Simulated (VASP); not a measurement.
A run of VASP 6.6.1 is set up as follows.

INCAR

```
  PREC = Accurate
  ENCUT = 520
  EDIFF = 1E-7
  ISMEAR = 0
  SIGMA = 0.1
  LREAL = False
  LASPH = True
  NELM = 150
  ALGO = Normal
  ISIF = 2
  LWAVE = False
  LCHARG = False
  ISPIN = 2
  MAGMOM = 0 0 0 0 0 0 0.51 0.51 0 0.14 0.14 0 0.14 0.14
  LORBIT = 11
  LMAXMIX = 4
  GGA = PE
  NBANDS = 76
```

File KPOINTS:

```
Automatic mesh
0
Gamma
  4 2 2
```

File POSCAR:

```
K3RuO3
1.0
    0.0000000000      0.0000000000      5.5798338115
    4.6438424626     -5.5869497477      0.0000000000
    4.6438424626      5.5869497477      0.0000000000
K Ru O
6 2 6
Direct
    0.2500000000      0.6076911055      0.3923088945
    0.7500000000      0.3923088945      0.6076911055
    0.7500000000      0.3219317863      0.0910427355
    0.2500000000      0.0910427355      0.3219317863
    0.2500000000      0.6780682137      0.9089572645
    0.7500000000      0.9089572645      0.6780682137
    0.2500000000      0.1981823566      0.8018176434
    0.7500000000      0.8018176434      0.1981823566
    0.2500000000      0.3670763837      0.6329236163
    0.2500000000      0.3124056374      0.0461865062
    0.2500000000      0.9538134938      0.6875943626
    0.7500000000      0.6329236163      0.3670763837
    0.7500000000      0.6875943626      0.9538134938
    0.7500000000      0.0461865062      0.3124056374
```

Potentials or basis: VASP PAW PBE potentials, release 64 (K_sv, Ru_pv, O).

Launch:

```sh
$ cat potpaw_PBE.64/K_sv/POTCAR potpaw_PBE.64/Ru_pv/POTCAR potpaw_PBE.64/O/POTCAR > POTCAR
$ mpirun -np 1 vasp_std > vasp.out
```

**Question.** Estimate the pressure.

**Answer.** 0.2 GPa.

**Question.** Estimate the largest force.

**Answer.** 0.069 eV/Å.

**Question.** Predict the site moments.

**Answer.** K -0.00, +0.00 (each value once); Ru +0.68; O -0.02, +0.12 (each value once) μB.

Stress tensor (GPa, compression positive):
```
0.25 0.00 0.00
0.00 0.17 0.00
0.00 0.00 0.06
```

Caveat: the k points lie up to 0.44 Å⁻¹ apart.

Run time: the PBE single point behind this (14 atoms in its input) needed 16 min of wall time on one MPI rank of Intel Xeon 8481C. The host was shared, so the time is rough.
